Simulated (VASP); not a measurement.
# CdF2 (Fm-3m) in VASP: further runs

The runs below take CdF2 through single point, with r2SCAN.

All numbers are computed with VASP 6.6.1; they aren't measurements. Logs are shortened: lines on timing, memory, paths and dates and some standing lists are left out, and cuts for length are marked.

## 1. The cell of the first run

The structure is cubic, space group Fm-3m (No. 225). Conventional cell: a = 5.388 Å, b = 5.388 Å, c = 5.388 Å, α = 90.00°, β = 90.00°, γ = 90.00°. Cd (site symmetry m-3m) has 8 F at 2.33 Å within 3.1 Å. F (site symmetry -43m) has 4 Cd at 2.33 Å and 6 F at 2.69 Å within 3.1 Å.

## 2. Single point, r2SCAN

Contents of POSCAR:

```
CdF2
1.0
    0.0000000000      2.6941776810      2.6941776810
    2.6941776810      0.0000000000      2.6941776810
    2.6941776810      2.6941776810      0.0000000000
Cd F
1 2
Direct
    0.0000000000      0.0000000000      0.0000000000
    0.2500000000      0.2500000000      0.2500000000
    0.7500000000      0.7500000000      0.7500000000
```

Contents of INCAR.step1:

```
SYSTEM = CdF2
ALGO     = Normal         ! electronic algorithm
EDIFF    = 1E-5           ! SCF threshold, eV
ENCUT    = 660            ! plane-wave cutoff, eV
GGA      = PE             ! functional
GGA_COMPAT= .FALSE.      
ISMEAR   = 1              ! smearing method
LASPH    = .TRUE.         ! aspherical terms in the spheres
LCHARG   = .FALSE.        ! write CHGCAR
LREAL    = .FALSE.        ! projectors in reciprocal space
LWAVE    = .TRUE.         ! write WAVECAR
NBANDS   = 20             ! bands
NELM     = 120            ! most SCF steps
PREC     = Accurate       ! precision mode
SIGMA    = 0.001          ! smearing width, eV
```

Contents of INCAR.step2:

```
SYSTEM = CdF2
ALGO     = Normal         ! electronic algorithm
EDIFF    = 1E-6           ! SCF threshold, eV
ENCUT    = 660            ! plane-wave cutoff, eV
GGA_COMPAT= .FALSE.      
ISIF     = 2              ! what is computed and relaxed
ISMEAR   = 1              ! smearing method
ISTART   = 1            
LASPH    = .TRUE.         ! aspherical terms in the spheres
LCHARG   = .FALSE.        ! write CHGCAR
LMIXTAU  = .TRUE.       
LREAL    = .FALSE.        ! projectors in reciprocal space
LWAVE    = .FALSE.        ! write WAVECAR
METAGGA  = R2SCAN         ! meta-GGA
NBANDS   = 20             ! bands
NELM     = 120            ! most SCF steps
PREC     = Accurate       ! precision mode
SIGMA    = 0.001          ! smearing width, eV
```

Contents of KPOINTS:

```
k-points
0
G
  6 6 6
  0 0 0
```

Potentials or basis: VASP PAW PBE potentials, release 64 (Cd, F).

Started as:

```
cat potpaw_PBE.64/Cd/POTCAR potpaw_PBE.64/F/POTCAR > POTCAR
cp INCAR.step1 INCAR
mpirun -np 1 vasp_std > vasp.out
cp INCAR.step2 INCAR
mpirun -np 1 vasp_std > vasp.out
```

OUTCAR:

```text
SYSTEM = CdF2
   EDIFF = 1E-6
   ENCUT = 660
   ISIF = 2
   ISMEAR = 1
   ISTART = 1
   LASPH = .TRUE.
   LREAL = .FALSE.
   METAGGA = R2SCAN
   NELM = 120
   PREC = Accurate

 ion  position               nearest neighbor table
   1  0.000  0.000  0.000-   2 2.33   3 2.33   3 2.33   3 2.33   3 2.33   2 2.33   2 2.33   2 2.33

   2  0.250  0.250  0.250-   1 2.33   1 2.33   1 2.33   1 2.33
   3  0.750  0.750  0.750-   1 2.33   1 2.33   1 2.33   1 2.33

  LATTYP: Found a face centered cubic cell.
 ALAT       =     5.3883553620

  Lattice vectors:

 A1 = (   0.0000000000,   2.6941776810,   2.6941776810)
 A2 = (   2.6941776810,   0.0000000000,   2.6941776810)
 A3 = (   2.6941776810,   2.6941776810,   0.0000000000)

Analysis of symmetry for initial positions (statically):
=====================================================================
 Subroutine PRICEL returns:
 Original cell was already a primitive cell.

 Routine SETGRP: Setting up the symmetry group for a
 face centered cubic supercell.

 Subroutine GETGRP returns: Found 48 space group operations
 (whereof 48 operations were pure point group operations)
 out of a pool of 48 trial point group operations.

The static configuration has the point symmetry O_h .

Analysis of symmetry for dynamics (positions and initial velocities):
=====================================================================
 Subroutine PRICEL returns:
 Original cell was already a primitive cell.

 Routine SETGRP: Setting up the symmetry group for a
 face centered cubic supercell.

 Subroutine GETGRP returns: Found 48 space group operations
 (whereof 48 operations were pure point group operations)
 out of a pool of 48 trial point group operations.

The dynamic configuration has the point symmetry O_h .

 Subroutine INISYM returns: Found 48 space group operations
 (whereof 48 operations are pure point group operations),
 and found     1 'primitive' translations

----------------------------------------------------------------------------------------

                                     Primitive cell

  volume of cell :      39.1119

  direct lattice vectors                    reciprocal lattice vectors
     0.000000000  2.694177681  2.694177681    -0.185585384  0.185585384  0.185585384
     2.694177681  0.000000000  2.694177681     0.185585384 -0.185585384  0.185585384
     2.694177681  2.694177681  0.000000000     0.185585384  0.185585384 -0.185585384

  length of vectors
     3.810142616  3.810142616  3.810142616     0.321443315  0.321443315  0.321443315

  position of ions in fractional coordinates (direct lattice)
     0.000000000  0.000000000  0.000000000
     0.250000000  0.250000000  0.250000000
     0.750000000  0.750000000  0.750000000

  ion indices of the primitive-cell ions
   primitive index   ion index
                 1           1
                 2           2
                 3           3

----------------------------------------------------------------------------------------

 KPOINTS: k-points

Automatic generation of k-mesh.
 Grid dimensions read from file:
 generate k-points for:    6    6    6

 Generating k-lattice:

  Cartesian coordinates                     Fractional coordinates (reciprocal lattice)
    -0.030930897  0.030930897  0.030930897     0.166666667  0.000000000  0.000000000
     0.030930897 -0.030930897  0.030930897     0.000000000  0.166666667  0.000000000
     0.030930897  0.030930897 -0.030930897     0.000000000  0.000000000  0.166666667

  Length of vectors
     0.053573886  0.053573886  0.053573886

  Shift w.r.t. Gamma in fractional coordinates (k-lattice)
     0.000000000  0.000000000  0.000000000

 Subroutine IBZKPT returns following result:
 ===========================================

 Found     16 irreducible k-points:

 Following reciprocal coordinates:
            Coordinates               Weight
  0.000000  0.000000  0.000000      1.000000
  0.166667  0.000000  0.000000      8.000000
  0.333333  0.000000  0.000000      8.000000
  0.500000  0.000000  0.000000      4.000000
  0.166667  0.166667  0.000000      6.000000
  0.333333  0.166667  0.000000     24.000000
[... 8 lines left out ...]
 -0.333333  0.333333  0.166667     24.000000
 -0.333333  0.500000  0.166667     12.000000
   k-points           NKPTS =     16   k-points in BZ     NKDIM =     16   number of bands    NBANDS=     20
   number of dos      NEDOS =    301   number of ions     NIONS =      3
   total plane-waves  NPLWV =  32768
   dimension x,y,z NGX =    32 NGY =   32 NGZ =   32
   dimension x,y,z NGXF=    64 NGYF=   64 NGZF=   64
   ions per type =               1   2
   NGX,Y,Z   is equivalent  to a cutoff of  13.96, 13.96, 13.96 a.u.
   NGXF,Y,Z  is equivalent  to a cutoff of  27.92, 27.92, 27.92 a.u.
 SYSTEM =  CdF2
   PREC   = accura    normal or accurate (medium, high low for compatibility)
   ISTART =      1    job   : 0-new  1-cont  2-samecut
   ICHARG =      0    charge: 1-file 2-atom 10-const
   ISPIN  =      1    spin polarized calculation?
   LNONCOLLINEAR =      F non collinear calculations
   LSORBIT =      F    spin-orbit coupling
   LASPH  =      T    aspherical Exc in radial PAW
   ENCUT  =  660.0 eV  48.51 Ry    6.96 a.u.   7.98  7.98  7.98*2*pi/ulx,y,z
   NELM   =    120;   NELMIN=  2; NELMDL=  0     # of ELM steps
   EDIFF  = 0.1E-05   stopping-criterion for ELM
   LREAL  =      F    real-space projection
   EDIFFG = 0.1E-04   stopping-criterion for IOM
   NSW    =      0    number of steps for IOM
   IBRION =     -1    ionic relax: 0-MD 1-quasi-New 2-CG
   NFREE  =      0    steps in history (QN), initial steepest desc. (CG)
   ISIF   =      2    stress and relaxation
   ISYM   =      2    0-nonsym 1-usesym 2-fastsym
   POTIM  = 0.5000    time-step for ionic-motion
   TEBEG  =    0.0;   TEEND  =   0.0 temperature during run
   PSTRESS=    0.0 pullay stress
   NELECT =      26.0000    total number of electrons
   NUPDOWN=      -1.0000    fix difference up-down
   EMIN   =  10.00;   EMAX   =-10.00  energy-range for DOS
   EFERMI =   0.00;   METHOD = LEGACY
   ISMEAR =     1;   SIGMA  =   0.00  broadening in eV -4-tet -1-fermi 0-gaus
   EFERMI_NEDOS =   21; number of points for ismear=-14 and -15
   IALGO  =     38    algorithm
   IMIX   =      4    mixing-type and parameters
     AMIX     =   0.40;   BMIX     =  1.00
     AMIX_MAG =   1.60;   BMIX_MAG =  1.00
  volume/ion in A,a.u.               =      13.04        87.98
  Fermi-wavevector in a.u.,A,eV,Ry     =   1.428772  2.699988 27.774804  2.041391
  Thomas-Fermi vector in A             =   2.548798
   LORBIT       =      0    0 simple, 1 ext, 2 COOP (PROOUT), +10 PAW based schemes
   METAGGA = R2SCAN    functional components
   LHFCALC =     F    Hartree Fock is set to
   AEXX    =    0.0000 exact exchange contribution
   IVDW    =     0    specifies the selected vdW correction
   LEPSILON=     F    determine dielectric tensor
   LRPA    =     F    only Hartree local field effects (RPA)
 non-spin polarized calculation
 Methfessel and Paxton  Order N= 1 SIGMA  =   0.00
  energy-cutoff  :      660.00
  volume of cell :       39.11
 maximum number of plane-waves:      1524
   NGX = 15   NGY = 15   NGZ = 15

 number of electron      25.9999993 magnetization

 Free energy of the ion-electron system (eV)
  ---------------------------------------------------
  ext. energy  EPLUGINS =         0.00000000
  ---------------------------------------------------
  free energy    TOTEN  =       -33.72789353 eV

  energy without entropy =      -33.72789353  energy(sigma->0) =      -33.72789353

 E-fermi :  -1.7953     XC(G=0): -11.0464

 val. band max:       -1.8953446739   @ k =  -0.3333   0.5000   0.1667
 cond. band min:       1.8790541973   @ k =   0.0000   0.0000   0.0000
 fundamental gap:      3.7743988711
 Fermi energy:        -1.7952577905

 k-point     1 :       0.0000    0.0000    0.0000
  band No.  band energies     occupation
      1     -23.8123      2.00000
      2     -22.7460      2.00000
      3      -7.5019      2.00000
      4      -7.5019      2.00000
      5      -7.5019      2.00000
      6      -6.2635      2.00000
[... 12 lines left out ...]
     19      18.9908      0.00000
     20      18.9908      0.00000

 k-point     2 :       0.1667    0.0000    0.0000
  band No.  band energies     occupation
      1     -23.7295      2.00000
      2     -22.8206      2.00000
      3      -7.4002      2.00000
      4      -7.4002      2.00000
      5      -7.2091      2.00000
      6      -6.2916      2.00000
[... 12 lines left out ...]
     19      18.3345      0.00000
     20      18.3345      0.00000

 k-point     3 :       0.3333    0.0000    0.0000
  band No.  band energies     occupation
      1     -23.5199      2.00000
      2     -23.0101      2.00000
      3      -7.2188      2.00000
      4      -7.2188      2.00000
      5      -6.4976      2.00000
      6      -6.2714      2.00000
[... 12 lines left out ...]
     19      17.4616      0.00000
     20      18.1882      0.00000

 k-point     4 :       0.5000    0.0000    0.0000
  band No.  band energies     occupation
      1     -23.2934      2.00000
      2     -23.2248      2.00000
      3      -7.1543      2.00000
      4      -7.1543      2.00000
      5      -6.1949      2.00000
      6      -6.1949      2.00000
[... 12 lines left out ...]
     19      17.0885      0.00000
     20      17.6335      0.00000

 k-point     5 :       0.1667    0.1667    0.0000
  band No.  band energies     occupation
      1     -23.7057      2.00000
      2     -22.8399      2.00000
      3      -7.3456      2.00000
      4      -7.3456      2.00000
      5      -7.1368      2.00000
      6      -6.4151      2.00000
[... 12 lines left out ...]
     19      19.2317      0.00000
     20      19.2843      0.00000
[... 169 lines left out ...]
      6      -6.1533      2.00000
[... 12 lines left out ...]
     19      18.6304      0.00000
     20      20.7419      0.00000

 k-point    14 :       0.5000    0.3333    0.1667
  band No.  band energies     occupation
      1     -23.4085      2.00000
      2     -23.0935      2.00000
      3      -7.0281      2.00000
      4      -6.8840      2.00000
      5      -6.6236      2.00000
      6      -6.2735      2.00000
[... 12 lines left out ...]
     19      18.3684      0.00000
     20      20.6928      0.00000

 k-point    15 :      -0.3333    0.3333    0.1667
  band No.  band energies     occupation
      1     -23.2532      2.00000
      2     -23.2360      2.00000
      3      -6.9730      2.00000
      4      -6.7776      2.00000
      5      -6.4196      2.00000
      6      -6.3422      2.00000
[... 12 lines left out ...]
     19      17.8888      0.00000
     20      21.1281      0.00000

 k-point    16 :      -0.3333    0.5000    0.1667
  band No.  band energies     occupation
      1     -23.3040      2.00000
      2     -23.1741      2.00000
      3      -7.0405      2.00000
      4      -6.5229      2.00000
      5      -6.4611      2.00000
      6      -6.3866      2.00000
[... 12 lines left out ...]
     19      19.2589      0.00000
     20      19.9464      0.00000

------------------------ aborting loop because EDIFF is reached ----------------------------------------

  FORCE on cell =-STRESS in cart. coord.  units (eV):
  Direction    XX          YY          ZZ          XY          YZ          ZX
  --------------------------------------------------------------------------------------
  -------------------------------------------------------------------------------------
  Total        0.1794795      0.1794795      0.1794795      0.0000000      0.0000000     -0.0000000
  in kB        7.3521903      7.3521903      7.3521903      0.0000000      0.0000000     -0.0000000
  external PRESSURE =       7.3521903 kB  Pullay stress =       0.0000000 kB

 VOLUME and BASIS-vectors are now :
 -----------------------------------------------------------------------------
  energy-cutoff  :      660.00
  volume of cell :       39.11
      direct lattice vectors                 reciprocal lattice vectors
     0.000000000  2.694177681  2.694177681    -0.185585384  0.185585384  0.185585384
     2.694177681  0.000000000  2.694177681     0.185585384 -0.185585384  0.185585384
     2.694177681  2.694177681  0.000000000     0.185585384  0.185585384 -0.185585384

 POSITION                                       TOTAL-FORCE (eV/Angst)
 -----------------------------------------------------------------------------------
      0.00000      0.00000      0.00000        -0.000000      0.000000     -0.000000
      1.34709      1.34709      1.34709        -0.000000     -0.000000     -0.000000
      4.04127      4.04127      4.04127         0.000000      0.000000      0.000000
 -----------------------------------------------------------------------------------
    total drift:                                0.000000     -0.000000      0.000000

  FREE ENERGIE OF THE ION-ELECTRON SYSTEM (eV)
  ---------------------------------------------------
  free  energy   TOTEN  =       -33.7278935293 eV

  energy  without entropy=      -33.7278935293  energy(sigma->0) =      -33.72789353
```

Run time: 38 s. Hardware: 1 thread of Intel Xeon 8259CL, shared host; peak memory 0.19 GiB.

Results:

```
Free energy            : -33.7279 eV
Pressure               : 0.7 GPa
Band gap on the k mesh : 3.77 eV (least direct gap 4.26 eV)
```

Levels at points of the mesh, in eV from the valence-band top:
| k point | band 10 | band 11 | band 12 | band 13 | band 14 | band 15 | band 16 | band 17 |
| --- | --- | --- | --- | --- | --- | --- | --- | --- |
| (0.00, 0.00, 0.00) | -0.97 | -0.48 | -0.48 | -0.48 | 3.77 | 13.64 | 13.64 | 13.64 |
| (0.50, 0.00, 0.00) | -1.83 | -1.83 | -0.38 | -0.38 | 8.01 | 9.72 | 15.62 | 15.62 |
| (0.50, 0.50, 0.00) | -2.95 | -0.49 | -0.07 | -0.07 | 8.90 | 10.57 | 12.21 | 15.33 |

Caveat: the PAW data sets were made with another functional, which shifts forces and pressure a little.

## 3. Single point, r2SCAN

POSCAR is that of step 2.

Contents of INCAR.step1:

```
SYSTEM = CdF2
PREC = Accurate
ENCUT = 660
ISMEAR = 1
SIGMA = 0.2
LREAL = .FALSE.
LASPH = .TRUE.
NELM = 120
NBANDS = 20
GGA = PE
ALGO = Normal
EDIFF = 1E-5
LWAVE = .TRUE.
LCHARG = .FALSE.
GGA_COMPAT = .FALSE.
```

Contents of INCAR.step2:

```
SYSTEM = CdF2
PREC = Accurate
ENCUT = 660
EDIFF = 1E-6
ISMEAR = 1
SIGMA = 0.2
LREAL = .FALSE.
LASPH = .TRUE.
NELM = 120
ALGO = Normal
ISIF = 2
LWAVE = .FALSE.
LCHARG = .TRUE.
METAGGA = R2SCAN
LMIXTAU = .TRUE.
LELF = .TRUE.
LVHAR = .TRUE.
NBANDS = 20
ISTART = 1
GGA_COMPAT = .FALSE.
```

Contents of KPOINTS:

```
Automatic mesh
0
G
  6 6 6
  0 0 0
```

Potentials or basis: VASP PAW PBE potentials, release 64 (Cd, F).

Started as:

```
cat potpaw_PBE.64/Cd/POTCAR potpaw_PBE.64/F/POTCAR > POTCAR
cp INCAR.step1 INCAR
mpirun -np 1 vasp_std > vasp.out
cp INCAR.step2 INCAR
mpirun -np 1 vasp_std > vasp.out
```

Run time: 42 s. Hardware: 1 thread of Intel Xeon 8259CL, shared host; peak memory 0.19 GiB.

Results (log left out):

* Free energy: -33.7235 eV
* Pressure: 0.7 GPa
* Band gap on the k mesh: 3.78 eV (least direct gap 4.26 eV)

Levels at points of the mesh, in eV from the valence-band top:
| k point | band 10 | band 11 | band 12 | band 13 | band 14 | band 15 | band 16 | band 17 |
| --- | --- | --- | --- | --- | --- | --- | --- | --- |
| (0.00, 0.00, 0.00) | -0.97 | -0.48 | -0.48 | -0.48 | 3.78 | 13.64 | 13.64 | 13.64 |
| (0.50, 0.00, 0.00) | -1.83 | -1.83 | -0.38 | -0.38 | 8.01 | 9.72 | 15.62 | 15.62 |
| (0.50, 0.50, 0.00) | -2.95 | -0.49 | -0.07 | -0.07 | 8.90 | 10.57 | 12.21 | 15.33 |

Caveat: the PAW data sets were made with another functional, which shifts forces and pressure a little. A k mesh can miss the band edges.

## 4. Single point, r2SCAN

POSCAR is that of step 3.

INCAR.step1, as its differences from that of step 3:

```diff
@@ -3,4 +3,4 @@
 ENCUT = 660
-ISMEAR = 1
-SIGMA = 0.2
+ISMEAR = 0
+SIGMA = 0.01
 LREAL = .FALSE.
@@ -8,2 +8,3 @@
 NELM = 120
+ISYM = 0
 NBANDS = 20
```

INCAR.step2, as its differences from that of step 3:

```diff
@@ -4,4 +4,4 @@
 EDIFF = 1E-6
-ISMEAR = 1
-SIGMA = 0.2
+ISMEAR = 0
+SIGMA = 0.01
 LREAL = .FALSE.
@@ -17,2 +17,3 @@
 LVHAR = .TRUE.
+ISYM = 0
 NBANDS = 20
```

Contents of KPOINTS:

```
Automatic mesh
0
Gamma
  6 6 6
  0.5 0.5 0.5
```

Started as:

```
cat potpaw_PBE.64/Cd/POTCAR potpaw_PBE.64/F/POTCAR > POTCAR
cp INCAR.step1 INCAR
mpirun -np 1 vasp_std > vasp.out
cp INCAR.step2 INCAR
mpirun -np 1 vasp_std > vasp.out
```

Run time: 12 min. Hardware: 1 thread of Intel Xeon 8259CL, shared host; peak memory 0.52 GiB.

It converged, with:

```yaml
Free_energy: -33.7279 eV
Pressure: 0.7 GPa
Band_gap_on_the_k_mesh: 4.05 eV (least direct gap 4.51 eV)
```

Levels at points of the mesh, in eV from the valence-band top:
| k point | band 11 | band 12 | band 13 | band 14 | band 15 | band 16 |
| --- | --- | --- | --- | --- | --- | --- |
| (0.08, 0.08, 0.08) | -0.49 | -0.46 | -0.46 | 4.05 | 13.23 | 13.76 |

Caveat: the PAW data sets were made with another functional, which shifts forces and pressure a little; a shifted mesh leaves out Γ, where band edges can lie.

## 5. The runs side by side

```csv
k mesh,smearing,gap on the mesh (eV),pressure (GPa)
6 × 6 × 6,methfessel-paxton 0.001 eV,3.77,0.7
6 × 6 × 6,methfessel-paxton 0.2 eV,3.78,0.7
"6 × 6 × 6, shifted",gaussian 0.01 eV,4.05,0.7
```

Alike in all rows: task single point; level r2SCAN; potentials or basis VASP PAW PBE potentials, release 64 (Cd, F); no spin polarisation; cell as given; cutoff (eV) 660.

Caveats: the PAW data sets were made with another functional, which shifts forces and pressure a little; a shifted mesh leaves out Γ, where band edges can lie (at least some runs).

Absolute energies hang on the potentials; compare differences alone.
